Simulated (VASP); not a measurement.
A run of VASP 6.6.1 is set up as follows.

INCAR

```
PREC = Accurate ; ENCUT = 600
EDIFF = 1E-8 ; ISMEAR = 0
SIGMA = 0.01 ; LREAL = False
LASPH = True ; NELM = 100
ALGO = Normal ; ISIF = 3
LWAVE = False ; LCHARG = False
GGA = PS ; IBRION = 6
NFREE = 2 ; POTIM = 0.015
NSW = 1
```

Contents of KPOINTS:

```
Automatic mesh
0
Gamma
  8 8 8
```

Contents of POSCAR:

```
Si
1.0
    0.0000000000      2.6813629223      2.6813629223
    2.6813629223      0.0000000000      2.6813629223
    2.6813629223      2.6813629223      0.0000000000
Si
2
Direct
    0.2500000000      0.2500000000      0.2500000000
    0.0000000000      0.0000000000      0.0000000000
```

Potentials or basis: VASP PAW PBE potentials, release 64 (Si).

Command:

```console
$ cat potpaw_PBE.64/Si/POTCAR > POTCAR
$ mpirun -np 1 vasp_std > vasp.out
```

(1) Predict the elastic constants C11, C12, C44.

(2) Estimate the Voigt bulk modulus.

(3) Estimate the highest phonon frequency at Γ.

Answers

(1) 173, 80, 76 GPa.

(2) 111 GPa.

(3) 529 cm⁻¹.

Note on the elastic constants: the cell is under a pressure of 4.2 GPa, the mean of the first three numbers on the first "in kB" line of OUTCAR. By convention, VASP's IBRION = 6 tables give the curvature of the energy in logarithmic strain, while the moduli and stability follow from the slopes of stress against strain. In a stressed cell the two differ by the pressure in the nine constants of the upper-left block (C11, C12, …, C33). So 4.2 GPa was added to those nine, and the others, such as C44, are unchanged. That makes C11 173 GPa in place of 169, and the Voigt bulk modulus 111 GPa in place of 107.

Caveat: the cell is under stress, which shifts elastic constants; the PAW data sets were made with another functional, which shifts forces and pressure a little.

Run time: the PBEsol elastic-constant run behind this (2 atoms in its input) took 2.4 min of wall time on one MPI rank of Intel Xeon 6975P-C (Granite Rapids). The host was shared, so the time is rough.
